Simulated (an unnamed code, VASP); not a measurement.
In3Sb: VASP beside the unnamed code

```xyz
4
Lattice="5.5820 0.0000 0.0000 -2.7910 4.8342 0.0000 0.0000 0.0000 5.6768" Properties=species:S:1:pos:R:3 pbc="T T T"
In    0.0000    3.2228    0.0000
In    2.7910    1.6114    0.0000
In    0.0000    0.0000    0.0000
Sb    0.0000    0.0000    2.8384
```

Alike in both runs: functional PBE; k mesh 12 × 12 × 8; occupations gaussian, width 0.1 eV; no spin polarisation.

The unnamed code relaxed the structure, and its values are those at the end. VASP's run is a single point on that final structure, the one shown.

|  | VASP | unnamed code |
| --- | --- | --- |
| version | VASP 6.6.1 | unnamed code |
| potentials or method | VASP PAW PBE potentials, release 64 (In_d, Sb), cutoff 520 eV | scalar-relativistic, plane waves, PAW |
| valence electrons in the cell | 44 | 54 |

|  | VASP | unnamed code | unnamed code less VASP |
| --- | --- | --- | --- |
| gap on the k mesh at the Fermi level (eV) | none | none | - |
| pressure (GPa) | 0.0 | 0.0 | +0.05 |

A gap of «none» marks a metal or a gap that the smearing closes. VASP's potentials hold 44 valence electrons a cell and the unnamed code's 54, so a difference there can come from the potentials and not from the codes.

Neither program's run includes spin-orbit coupling.

How long it took:

- unnamed code: 123 s of wall time on 1 thread of an Arm Neoverse V1, started by `dft run input.yaml --threads 1 --pin off --max-ram 2560MiB --backend cpu --events-out ev --progress --plain --runs-dir out`.

Each run was timed once on a host shared with other jobs, which can slow it. The unnamed code's time covers its whole relaxation, of 4 steps. The unnamed code was a development build. These times show the scale of the cost.
